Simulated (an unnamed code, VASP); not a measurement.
One calculation of Al, two programs

Contents of INCAR:

```
PREC = Accurate ; ENCUT = 520
EDIFF = 1E-6 ; ISMEAR = -1
SIGMA = 0.2 ; LREAL = F
LASPH = T ; NELM = 80
ALGO = Normal ; ISIF = 2
LWAVE = F ; LCHARG = T
GGA = CA ; LELF = T
LVHAR = T ; NBANDS = 8
```

Contents of KPOINTS:

```
Automatic mesh
0
Gamma
  14 14 14
```

POSCAR

```
Al
1.0
    0.0000000000      1.9916090303      1.9916090303
    1.9916090303      0.0000000000      1.9916090303
    1.9916090303      1.9916090303      0.0000000000
Al
1
Direct
    0.0000000000      0.0000000000      0.0000000000
```

Input for the unnamed code:

```yaml
crystal:
  lattice:
    - [0.0, 1.9916090303, 1.9916090303]
    - [1.9916090303, 0.0, 1.9916090303]
    - [1.9916090303, 1.9916090303, 0.0]
  atoms:
    - { symbol: Al, position: [0.0, 0.0, 0.0] }
hamiltonian:
  xc: lda
  pseudopotentials:
    kind: paw
    paw:
      Al: "pseudopotentials/Al.paw"
basis:
  ecutwfc: 420
  fft_grid_basis: typed
kpoints:
  mp_grid: { grid: [14, 14, 14], shift: [0, 0, 0] }
magnetization:
  spin_polarized: false
scf:
  occupations: { method: fermi_dirac, width: 0.2 }
  lower_state_search: "off"
output:
  stress: true
  write_density: true
  write_potential: true
  elf: true
  volumetric_format: npy
```

Alike in both runs: task single point; functional LDA; k mesh 14 × 14 × 14; occupations fermi-dirac, width 0.2 eV; no spin polarisation.

|  | VASP | unnamed code |
| --- | --- | --- |
| version | VASP 6.6.1 | unnamed code |
| potentials or method | VASP PAW LDA potentials, release 64 (Al), cutoff 520 eV | plane waves (420 eV) with PAW, scalar-relativistic |
| valence electrons in the cell | 3 | 3 |

```tsv
	VASP	unnamed code	unnamed code less VASP
pressure (GPa)	0.2	0.2	-0.08
```

LDA's correlation is that of Perdew and Zunger in VASP and of Perdew and Wang (1992) in the unnamed code.

Cost of the runs:

|  | unnamed code | VASP |
| --- | --- | --- |
| wall time | 0.74 s | not given |
| run on | 2 threads | 1 core |
| processor | Arm Neoverse V1 | Intel Xeon 6975P-C |
| launch command | `dft run input.yaml --threads 2 --pin off --max-ram 5120MiB --backend cpu --events-out ev --progress --plain --runs-dir out` | `mpirun -np 1 vasp_std > vasp.out` |

Each run was timed once on a host shared with other jobs, which can slow it. A run may also have computed things that aren't shown. The unnamed code was a development build. These times show the scale of the cost.
